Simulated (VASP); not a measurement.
# Ag (Fm-3m) in VASP: settings compared

Ag is run at these levels: PBE, r2SCAN; tasks: single point.

All numbers are computed with VASP 6.6.1; they aren't measurements. Logs are shortened: lines on timing, memory, paths and dates and some standing lists are left out, and cuts for length are marked.

### Step 1. The cell of the first run

Symmetry: Fm-3m, No. 225, cubic system. Conventional cell: a = 4.134 Å, b = 4.134 Å, c = 4.134 Å, α = 90.00°, β = 90.00°, γ = 90.00°. Ag (site symmetry m-3m) has 12 Ag at 2.92 Å within 3.9 Å.

### Step 2. Single point, PBE (17.66 Å³/atom)

The input, INCAR:

```
SYSTEM = Ag
  PREC = Accurate
  ENCUT = 500
  EDIFF = 1E-6
  ISMEAR = 0
  SIGMA = 0.05
  LREAL = .FALSE.
  LASPH = .TRUE.
  NELM = 120
  ALGO = Normal
  ISIF = 2
  LWAVE = .FALSE.
  LCHARG = .TRUE.
  GGA = PE
  LELF = .TRUE.
  LVHAR = .TRUE.
  NBANDS = 12
  GGA_COMPAT = .FALSE.
```

The input, KPOINTS:

```
Automatic mesh
0
G
  8 8 8
  0 0 0
```

The input, POSCAR:

```
Ag
1.0
    0.0000000000      2.0670165343      2.0670165343
    2.0670165343      0.0000000000      2.0670165343
    2.0670165343      2.0670165343      0.0000000000
Ag
1
Direct
    0.0000000000      0.0000000000      0.0000000000
```

Potentials or basis: VASP PAW PBE potentials, release 64 (Ag).

Started as:

```
> cat potpaw_PBE.64/Ag/POTCAR > POTCAR
> mpirun -np 1 vasp_std > vasp.out
```

OUTCAR:

```text
SYSTEM = Ag
   PREC = Accurate
   ENCUT = 500
   EDIFF = 1E-6
   ISMEAR = 0
   LREAL = .FALSE.
   LASPH = .TRUE.
   NELM = 120
   ISIF = 2
   GGA = PE

 ion  position               nearest neighbor table
   1  0.000  0.000  0.000-

  LATTYP: Found a face centered cubic cell.
 ALAT       =     4.1340330686

  Lattice vectors:

 A1 = (   0.0000000000,   2.0670165343,   2.0670165343)
 A2 = (   2.0670165343,   0.0000000000,   2.0670165343)
 A3 = (   2.0670165343,   2.0670165343,   0.0000000000)

Analysis of symmetry for initial positions (statically):
=====================================================================
 Subroutine PRICEL returns:
 Original cell was already a primitive cell.

 Routine SETGRP: Setting up the symmetry group for a
 face centered cubic supercell.

 Subroutine GETGRP returns: Found 48 space group operations
 (whereof 48 operations were pure point group operations)
 out of a pool of 48 trial point group operations.

The static configuration has the point symmetry O_h .

Analysis of symmetry for dynamics (positions and initial velocities):
=====================================================================
 Subroutine PRICEL returns:
 Original cell was already a primitive cell.

 Routine SETGRP: Setting up the symmetry group for a
 face centered cubic supercell.

 Subroutine GETGRP returns: Found 48 space group operations
 (whereof 48 operations were pure point group operations)
 out of a pool of 48 trial point group operations.

The dynamic configuration has the point symmetry O_h .

 Subroutine INISYM returns: Found 48 space group operations
 (whereof 48 operations are pure point group operations),
 and found     1 'primitive' translations

----------------------------------------------------------------------------------------

                                     Primitive cell

  volume of cell :      17.6629

  direct lattice vectors                    reciprocal lattice vectors
     0.000000000  2.067016534  2.067016534    -0.241894533  0.241894533  0.241894533
     2.067016534  0.000000000  2.067016534     0.241894533 -0.241894533  0.241894533
     2.067016534  2.067016534  0.000000000     0.241894533  0.241894533 -0.241894533

  length of vectors
     2.923202816  2.923202816  2.923202816     0.418973622  0.418973622  0.418973622

  position of ions in fractional coordinates (direct lattice)
     0.000000000  0.000000000  0.000000000

  ion indices of the primitive-cell ions
   primitive index   ion index
                 1           1

----------------------------------------------------------------------------------------

 KPOINTS: Automatic mesh

Automatic generation of k-mesh.
 Grid dimensions read from file:
 generate k-points for:    8    8    8

 Generating k-lattice:

  Cartesian coordinates                     Fractional coordinates (reciprocal lattice)
    -0.030236817  0.030236817  0.030236817     0.125000000  0.000000000  0.000000000
     0.030236817 -0.030236817  0.030236817     0.000000000  0.125000000  0.000000000
     0.030236817  0.030236817 -0.030236817     0.000000000  0.000000000  0.125000000

  Length of vectors
     0.052371703  0.052371703  0.052371703

  Shift w.r.t. Gamma in fractional coordinates (k-lattice)
     0.000000000  0.000000000  0.000000000

 Subroutine IBZKPT returns following result:
 ===========================================

 Found     29 irreducible k-points:

 Following reciprocal coordinates:
            Coordinates               Weight
  0.000000  0.000000  0.000000      1.000000
  0.125000  0.000000  0.000000      8.000000
  0.250000  0.000000  0.000000      8.000000
  0.375000  0.000000  0.000000      8.000000
  0.500000  0.000000  0.000000      4.000000
  0.125000  0.125000  0.000000      6.000000
[... 16 lines left out ...]
  0.500000  0.250000  0.125000     48.000000
 -0.375000  0.250000  0.125000     24.000000
 [... further k-points ...]
   k-points           NKPTS =     29   k-points in BZ     NKDIM =     29   number of bands    NBANDS=     12
   number of dos      NEDOS =    301   number of ions     NIONS =      1
   total plane-waves  NPLWV =  13824
   dimension x,y,z NGX =    24 NGY =   24 NGZ =   24
   dimension x,y,z NGXF=    48 NGYF=   48 NGZF=   48
   ions per type =               1
   NGX,Y,Z   is equivalent  to a cutoff of  13.65, 13.65, 13.65 a.u.
   NGXF,Y,Z  is equivalent  to a cutoff of  27.30, 27.30, 27.30 a.u.
 SYSTEM =  Ag
   PREC   = accura    normal or accurate (medium, high low for compatibility)
   ISTART =      0    job   : 0-new  1-cont  2-samecut
   ICHARG =      2    charge: 1-file 2-atom 10-const
   ISPIN  =      1    spin polarized calculation?
   LNONCOLLINEAR =      F non collinear calculations
   LSORBIT =      F    spin-orbit coupling
   LASPH  =      T    aspherical Exc in radial PAW
   ENCUT  =  500.0 eV  36.75 Ry    6.06 a.u.   5.33  5.33  5.33*2*pi/ulx,y,z
   NELM   =    120;   NELMIN=  2; NELMDL= -5     # of ELM steps
   EDIFF  = 0.1E-05   stopping-criterion for ELM
   LREAL  =      F    real-space projection
   EDIFFG = 0.1E-04   stopping-criterion for IOM
   NSW    =      0    number of steps for IOM
   IBRION =     -1    ionic relax: 0-MD 1-quasi-New 2-CG
   NFREE  =      0    steps in history (QN), initial steepest desc. (CG)
   ISIF   =      2    stress and relaxation
   ISYM   =      2    0-nonsym 1-usesym 2-fastsym
   POTIM  = 0.5000    time-step for ionic-motion
   TEBEG  =    0.0;   TEEND  =   0.0 temperature during run
   PSTRESS=    0.0 pullay stress
   NELECT =      11.0000    total number of electrons
   NUPDOWN=      -1.0000    fix difference up-down
   EMIN   =  10.00;   EMAX   =-10.00  energy-range for DOS
   EFERMI =   0.00;   METHOD = LEGACY
   ISMEAR =     0;   SIGMA  =   0.05  broadening in eV -4-tet -1-fermi 0-gaus
   EFERMI_NEDOS =   21; number of points for ismear=-14 and -15
   IALGO  =     38    algorithm
   IMIX   =      4    mixing-type and parameters
     AMIX     =   0.40;   BMIX     =  1.00
     AMIX_MAG =   1.60;   BMIX_MAG =  1.00
  volume/ion in A,a.u.               =      17.66       119.20
  Fermi-wavevector in a.u.,A,eV,Ry     =   1.398036  2.641906 26.592661  1.954505
  Thomas-Fermi vector in A             =   2.521234
   LORBIT       =      0    0 simple, 1 ext, 2 COOP (PROOUT), +10 PAW based schemes
   GGA     = PE    functional components
   LHFCALC =     F    Hartree Fock is set to
   AEXX    =    0.0000 exact exchange contribution
   IVDW    =     0    specifies the selected vdW correction
   LEPSILON=     F    determine dielectric tensor
   LRPA    =     F    only Hartree local field effects (RPA)
 non-spin polarized calculation
 Gauss-broadening in eV      SIGMA  =   0.05
  energy-cutoff  :      500.00
  volume of cell :       17.66
 maximum number of plane-waves:       464
 NGX is ok and might be reduce to    24

 number of electron      10.9999999 magnetization

 Free energy of the ion-electron system (eV)
  ---------------------------------------------------
  ext. energy  EPLUGINS =         0.00000000
  ---------------------------------------------------
  free energy    TOTEN  =        -2.68889200 eV

  energy without entropy =       -2.68734420  energy(sigma->0) =       -2.68811810

 E-fermi :   7.7010     XC(G=0): -11.9991

 val. band max:        7.6629588691   @ k =   0.5000   0.2500   0.1250
 cond. band min:       8.1563908335   @ k =   0.5000   0.3750   0.1250
 fundamental gap:      0.4934319644
 Fermi energy:         7.7010497713

 k-point     1 :       0.0000    0.0000    0.0000
  band No.  band energies     occupation
      1       0.4379      2.00000
      2       3.2743      2.00000
      3       3.2743      2.00000
      4       3.2743      2.00000
      5       4.2460      2.00000
      6       4.2460      2.00000
      7      23.8940      0.00000
      8      27.2628      0.00000
      9      27.2628      0.00000
     10      27.2628      0.00000
     11      31.9832      0.00000
     12      32.9068      0.00000

 k-point     2 :       0.1250    0.0000    0.0000
  band No.  band energies     occupation
      1       0.8959      2.00000
      2       3.1936      2.00000
      3       3.3857      2.00000
      4       3.3857      2.00000
      5       4.2144      2.00000
      6       4.2144      2.00000
      7      23.2791      0.00000
      8      24.9106      0.00000
      9      27.3697      0.00000
     10      27.3697      0.00000
     11      30.9824      0.00000
     12      32.3380      0.00000

 k-point     3 :       0.2500    0.0000    0.0000
  band No.  band energies     occupation
      1       1.7780      2.00000
      2       3.4636      2.00000
      3       3.4636      2.00000
      4       3.5263      2.00000
      5       4.3647      2.00000
      6       4.3647      2.00000
      7      18.8274      0.00000
      8      24.4305      0.00000
      9      27.1484      0.00000
     10      27.1484      0.00000
     11      30.4749      0.00000
     12      30.8746      0.00000

 k-point     4 :       0.3750    0.0000    0.0000
  band No.  band energies     occupation
      1       1.8539      2.00000
      2       3.3310      2.00000
      3       3.3310      2.00000
      4       4.7813      2.00000
      5       4.7813      2.00000
      6       5.5796      2.00000
      7      14.2291      0.00000
      8      23.5363      0.00000
      9      26.0664      0.00000
     10      26.0664      0.00000
     11      30.3372      0.00000
     12      30.3372      0.00000

 k-point     5 :       0.5000    0.0000    0.0000
  band No.  band energies     occupation
      1       1.7745      2.00000
      2       3.2547      2.00000
      3       3.2547      2.00000
      4       4.9940      2.00000
      5       4.9940      2.00000
      6       7.6467      1.87576
      7      11.3651      0.00000
      8      23.1217      0.00000
      9      25.4592      0.00000
     10      25.4592      0.00000
     11      30.3071      0.00000
     12      30.3071      0.00000
[... 228 lines left out ...]
      1       1.7382      2.00000
      2       1.8662      2.00000
      3       4.9632      2.00000
      4       5.1891      2.00000
      5       5.1891      2.00000
      6       9.5894      0.00000
      7      14.4237      0.00000
      8      18.4369      0.00000
      9      18.4369      0.00000
     10      24.7193      0.00000
     11      24.7480      0.00000
     12      37.1902      0.00000

 k-point    22 :       0.3750    0.2500    0.1250
  band No.  band energies     occupation
      1       2.5443      2.00000
      2       2.6843      2.00000
      3       3.3522      2.00000
      4       4.0922      2.00000
      5       4.2830      2.00000
      6       5.5192      2.00000
      7      19.5604      0.00000
      8      19.8900      0.00000
      9      23.8968      0.00000
     10      27.0312      0.00000
     11      28.7237      0.00000
     12      31.9740      0.00000

 k-point    23 :       0.5000    0.2500    0.1250
  band No.  band energies     occupation
      1       2.4568      2.00000
      2       2.9936      2.00000
      3       3.3189      2.00000
      4       4.0118      2.00000
      5       4.7262      2.00000
      6       7.6630      1.71869
      7      15.1159      0.00000
      8      19.4621      0.00000
      9      21.7581      0.00000
     10      26.7208      0.00000
     11      30.1314      0.00000
     12      33.4131      0.00000

 k-point    24 :      -0.3750    0.2500    0.1250
  band No.  band energies     occupation
      1       2.4029      2.00000
      2       2.8567      2.00000
      3       3.6963      2.00000
      4       3.8431      2.00000
      5       4.9239      2.00000
      6      10.2069      0.00000
      7      11.7309      0.00000
      8      20.0598      0.00000
      9      20.2890      0.00000
     10      26.1593      0.00000
     11      30.7650      0.00000
     12      34.8247      0.00000

 [... further k-points ...]

------------------------ aborting loop because EDIFF is reached ----------------------------------------

  FORCE on cell =-STRESS in cart. coord.  units (eV):
  Direction    XX          YY          ZZ          XY          YZ          ZX
  --------------------------------------------------------------------------------------
  -------------------------------------------------------------------------------------
  Total        0.1477287      0.1477287      0.1477287     -0.0000000     -0.0000000      0.0000000
  in kB       13.4002699     13.4002699     13.4002699     -0.0000000     -0.0000000      0.0000000
  external PRESSURE =      13.4002699 kB  Pullay stress =       0.0000000 kB

 VOLUME and BASIS-vectors are now :
 -----------------------------------------------------------------------------
  energy-cutoff  :      500.00
  volume of cell :       17.66
      direct lattice vectors                 reciprocal lattice vectors
     0.000000000  2.067016534  2.067016534    -0.241894533  0.241894533  0.241894533
     2.067016534  0.000000000  2.067016534     0.241894533 -0.241894533  0.241894533
     2.067016534  2.067016534  0.000000000     0.241894533  0.241894533 -0.241894533

 POSITION                                       TOTAL-FORCE (eV/Angst)
 -----------------------------------------------------------------------------------
      0.00000      0.00000      0.00000         0.000000      0.000000      0.000000
 -----------------------------------------------------------------------------------
    total drift:                               -0.000000      0.000000      0.000000

  FREE ENERGIE OF THE ION-ELECTRON SYSTEM (eV)
  ---------------------------------------------------
  free  energy   TOTEN  =        -2.6888919992 eV

  energy  without entropy=       -2.6873441967  energy(sigma->0) =       -2.68811810
```

Run time: 5.1 s. Hardware: 1 thread of Intel Xeon (Emerald Rapids), shared host; peak memory 0.13 GiB.

Results:

- Free energy: -2.6889 eV
- Pressure: 1.3 GPa
- Band gap on the k mesh: zero (an odd number of electrons rules out a gap without spin polarisation)

### Step 3. Single point, r2SCAN

This run uses another cell than the first one, of 17.27 Å³/atom.

The input, POSCAR:

```
Ag
1.0
    0.0000000000      2.0514359328      2.0514359328
    2.0514359328      0.0000000000      2.0514359328
    2.0514359328      2.0514359328      0.0000000000
Ag
1
Direct
    0.0000000000      0.0000000000      0.0000000000
```

The input, INCAR.step1:

```
SYSTEM = Ag
ALGO = Normal
EDIFF = 1E-5
ENCUT = 550
GGA = PE
GGA_COMPAT = .FALSE.
ISMEAR = 0
LASPH = .TRUE.
LCHARG = .FALSE.
LREAL = .FALSE.
LWAVE = .TRUE.
NBANDS = 12
NELM = 120
PREC = Accurate
SIGMA = 0.05
```

The input, INCAR.step2:

```
SYSTEM = Ag
ALGO = Normal
EDIFF = 1E-6
ENCUT = 550
GGA_COMPAT = .FALSE.
ISIF = 2
ISMEAR = 0
ISTART = 1
LASPH = .TRUE.
LCHARG = .TRUE.
LELF = .TRUE.
LMIXTAU = .TRUE.
LREAL = .FALSE.
LVHAR = .TRUE.
LWAVE = .FALSE.
METAGGA = R2SCAN
NBANDS = 12
NELM = 120
PREC = Accurate
SIGMA = 0.05
```

The input, KPOINTS:

```
k-points
0
G
  18 18 18
  0 0 0
```

Potentials or basis: VASP PAW PBE potentials, release 64 (Ag).

Started as:

```
> cat potpaw_PBE.64/Ag/POTCAR > POTCAR
> cp INCAR.step1 INCAR
> mpirun -np 1 vasp_std > vasp.out
> cp INCAR.step2 INCAR
> mpirun -np 1 vasp_std > vasp.out
```

Wall time 2 min (1 thread of Intel Xeon 8481C, shared host); peak memory 0.18 GiB.

Results (log left out):

```
Free energy            : -21.3600 eV
Pressure               : 0.2 GPa
Band gap on the k mesh : zero (an odd number of electrons rules out a gap without spin polarisation)
```

Levels at points of the mesh, in eV from the Fermi level:
```csv
k point,band 2,band 3,band 4,band 5,band 6,band 7,band 8,band 9,band 10,band 11
"(0.00, 0.00, 0.00)",-5.04,-5.04,-5.04,-4.02,-4.02,16.68,20.33,20.33,20.33,25.25
"(0.50, 0.00, 0.00)",-5.07,-5.07,-3.22,-3.22,-0.25,3.69,15.91,18.53,18.53,23.47
"(0.50, 0.50, 0.00)",-6.54,-3.26,-3.01,-3.01,1.79,6.93,11.12,11.12,17.58,17.75
```

Caveat: the PAW data sets were made with another functional, which shifts forces and pressure a little.

The gap in the log of VASP goes by the Fermi energy; the results here count the filled bands.